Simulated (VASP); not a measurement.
# Mg3S2O in VASP: a series of runs, part 2 of 2

VASP 6.6.1. Earlier steps stand in the parts before.

### Step 4. Single point, PBE

Contents of INCAR:

```
PREC = Accurate ; ENCUT = 520
EDIFF = 1E-7 ; ISMEAR = 0
SIGMA = 0.02 ; LREAL = False
LASPH = True ; NELM = 60
ALGO = Normal ; ISIF = 2
LWAVE = False ; LCHARG = False
GGA = PE ; NBANDS = 36
```

Contents of KPOINTS:

```
Automatic mesh
0
Gamma
  2 6 6
```

Contents of POSCAR:

```
Mg3S2O
1.0
   14.0593943547      0.0000000000      0.0000000000
    0.0000000000      2.6205151975      2.6231912755
    0.0000000000     -2.6205151975      2.6231912755
Mg S O
6 4 2
Direct
    0.3960729936      0.8325355380      0.3447128090
    0.8960729936      0.3447128090      0.8325355380
    0.6039270064      0.3447128090      0.8325355380
    0.1039270064      0.8325355380      0.3447128090
    0.7500000000      0.8449913815      0.1366522150
    0.2500000000      0.1366522150      0.8449913815
    0.5874203336      0.8461756654      0.3566964372
    0.0874203336      0.3566964372      0.8461756654
    0.4125796664      0.3566964372      0.8461756654
    0.9125796664      0.8461756654      0.3566964372
    0.7500000000      0.3453956328      0.9126161492
    0.2500000000      0.9126161492      0.3453956328
```

Potentials or basis: VASP PAW PBE potentials, release 64 (Mg, S, O).

Started as:

```
cat potpaw_PBE.64/Mg/POTCAR potpaw_PBE.64/S/POTCAR potpaw_PBE.64/O/POTCAR > POTCAR
mpirun -np 1 vasp_std > vasp.out
```

OUTCAR:

```text
PREC = Accurate
   ENCUT = 520
   EDIFF = 1E-7
   ISMEAR = 0
   LREAL = False
   LASPH = True
   NELM = 60
   ISIF = 2
   GGA = PE

 ion  position               nearest neighbor table
   1  0.396  0.833  0.345-  12 2.08   9 2.57   9 2.57   9 2.69   7 2.69   9 2.70   6 2.99   6 2.99

   2  0.896  0.345  0.833-  11 2.08  10 2.57  10 2.57  10 2.69   8 2.69  10 2.70   5 2.99   5 2.99

   3  0.604  0.345  0.833-  11 2.08   7 2.57   7 2.57   7 2.69   9 2.69   7 2.70   5 2.99   5 2.99
[... 7 lines left out ...]
   7  0.587  0.846  0.357-   5 2.43   3 2.57   3 2.57   3 2.69   1 2.69   3 2.70
[... 1170 lines left out ...]
 -----------------------------------------------------------------------------
  energy-cutoff  :      520.00
  volume of cell :      193.29
      direct lattice vectors                 reciprocal lattice vectors
    14.059394355  0.000000000  0.000000000     0.071126819  0.000000000  0.000000000
     0.000000000  2.620515198  2.623191275     0.000000000  0.190802175  0.190607526
     0.000000000 -2.620515198  2.623191275     0.000000000 -0.190802175  0.190607526

 POSITION                                       TOTAL-FORCE (eV/Angst)
 -----------------------------------------------------------------------------------
      5.56855      1.27835      3.08815        -0.002231      0.000248      0.001827
     12.59824     -1.27835      3.08815        -0.002231     -0.000248      0.001827
      8.49085     -1.27835      3.08815         0.002231     -0.000248      0.001827
      1.46115      1.27835      3.08815         0.002231      0.000248      0.001827
     10.54455      1.85621      2.57504         0.000000     -0.000074      0.000108
      3.51485     -1.85621      2.57504         0.000000      0.000074      0.000108
      8.25877      1.28269      3.15536        -0.010605      0.003381     -0.003911
      1.22908     -1.28269      3.15536        -0.010605     -0.003381     -0.003911
      5.80062     -1.28269      3.15536         0.010605     -0.003381     -0.003911
     12.83032      1.28269      3.15536         0.010605      0.003381     -0.003911
     10.54455     -1.48641      3.30001         0.000000     -0.003920      0.004059
      3.51485      1.48641      3.30001         0.000000      0.003920      0.004059
 -----------------------------------------------------------------------------------
    total drift:                                0.000000     -0.000001     -0.000899

  FREE ENERGIE OF THE ION-ELECTRON SYSTEM (eV)
  ---------------------------------------------------
  free  energy   TOTEN  =       -56.2675028810 eV

  energy  without entropy=      -56.2675028810  energy(sigma->0) =      -56.26750288
```

OSZICAR:

```text
N       E                     dE             d eps       ncg     rms          rms(c)
DAV:   1     0.231395775830E+03    0.23140E+03   -0.19886E+04  1872   0.113E+03
DAV:   2    -0.391848099726E+02   -0.27058E+03   -0.25721E+03  2500   0.207E+02
DAV:   3    -0.624208812470E+02   -0.23236E+02   -0.23106E+02  2400   0.662E+01
DAV:   4    -0.627207799509E+02   -0.29990E+00   -0.29953E+00  2312   0.857E+00
DAV:   5    -0.627253833313E+02   -0.46034E-02   -0.46019E-02  2312   0.108E+00    0.151E+01
DAV:   6    -0.565440967442E+02    0.61813E+01   -0.24960E+01  2212   0.224E+01    0.822E+00
DAV:   7    -0.563538890808E+02    0.19021E+00   -0.12957E+00  2116   0.576E+00    0.631E+00
DAV:   8    -0.562984000151E+02    0.55489E-01   -0.94172E-01  2188   0.485E+00    0.192E+00
DAV:   9    -0.562662394687E+02    0.32161E-01   -0.11504E-01  2784   0.253E+00    0.520E-01
DAV:  10    -0.562674768844E+02   -0.12374E-02   -0.65519E-02  2040   0.977E-01    0.262E-01
DAV:  11    -0.562672149434E+02    0.26194E-03   -0.26565E-03  2520   0.344E-01    0.111E-01
DAV:  12    -0.562674951034E+02   -0.28016E-03   -0.92863E-04  2088   0.133E-01    0.617E-02
DAV:  13    -0.562675113868E+02   -0.16283E-04   -0.80752E-05  2184   0.411E-02    0.253E-02
DAV:  14    -0.562675026949E+02    0.86918E-05   -0.33819E-05  2396   0.306E-02    0.167E-02
DAV:  15    -0.562675029982E+02   -0.30328E-06   -0.69982E-06  2104   0.120E-02    0.618E-03
DAV:  16    -0.562675028033E+02    0.19495E-06   -0.30934E-07  2108   0.258E-03    0.573E-03
DAV:  17    -0.562675028810E+02   -0.77735E-07   -0.14011E-07  1244   0.139E-03
   1 F= -.56267503E+02 E0= -.56267503E+02  d E =-.260352E-32
```

stdout:

```text
POSCAR found type information on POSCAR MgS O
 POSCAR found :  3 types and      12 ions
 scaLAPACK will be used
 LDA part: xc-table for (Slater+PW92), standard interpolation
 POSCAR, INCAR and KPOINTS ok, starting setup
 FFT: planning ... GRIDC
 FFT: planning ... GRID_SOFT
 FFT: planning ... GRID
 WAVECAR not read
 entering main loop
```

Run time: 2 min. Hardware: 1 thread of Intel Xeon 6975P-C (Granite Rapids), shared host; peak memory 0.36 GiB.

What came out:

| Property | Result |
| --- | --- |
| Free energy | -56.2675 eV |
| Pressure | -0.3 GPa |
| Largest force | 0.012 eV/Å |
| Band gap on the k mesh | 3.26 eV |

Forces on the atoms (eV/Å):
```
Mg  -0.002  0.000  0.002
Mg  -0.002  0.000  0.002
Mg   0.002  0.000  0.002
Mg   0.002  0.000  0.002
Mg   0.000  0.000  0.000
Mg   0.000  0.000  0.000
S   -0.011  0.003 -0.004
S   -0.011 -0.003 -0.004
S    0.011 -0.003 -0.004
S    0.011  0.003 -0.004
O    0.000 -0.004  0.004
O    0.000  0.004  0.004
```

### Step 5. The runs side by side

```csv
cell,k mesh,smearing,gap on the mesh (eV),pressure (GPa),largest force (eV/Å)
"a = 3.715, b = 3.715, c = 14.972 Å, angles 104.3, 75.7, 89.9°, 12 atoms, atomic positions A",4 × 4 × 1,gaussian 0.1 eV,3.25,-0.3,0.01
"a = 14.023, b = 3.715, c = 3.715 Å, angles 89.9, 90.0, 90.0°, 12 atoms, atomic positions B",2 × 6 × 6,gaussian 0.1 eV,3.25,-0.4,0.01
"a = 14.059, b = 3.708, c = 3.708 Å, angles 89.9, 90.0, 90.0°, 12 atoms, atomic positions C",2 × 6 × 6,gaussian 0.02 eV,3.26,-0.3,0.01
```

Alike in all rows: task single point; level PBE; potentials or basis VASP PAW PBE potentials, release 64 (Mg, S, O); no spin polarisation; cutoff (eV) 520.

Caveats: some runs use coarse meshes.

Total energies depend on the potentials used, so only differences within one code and one set of settings carry meaning.
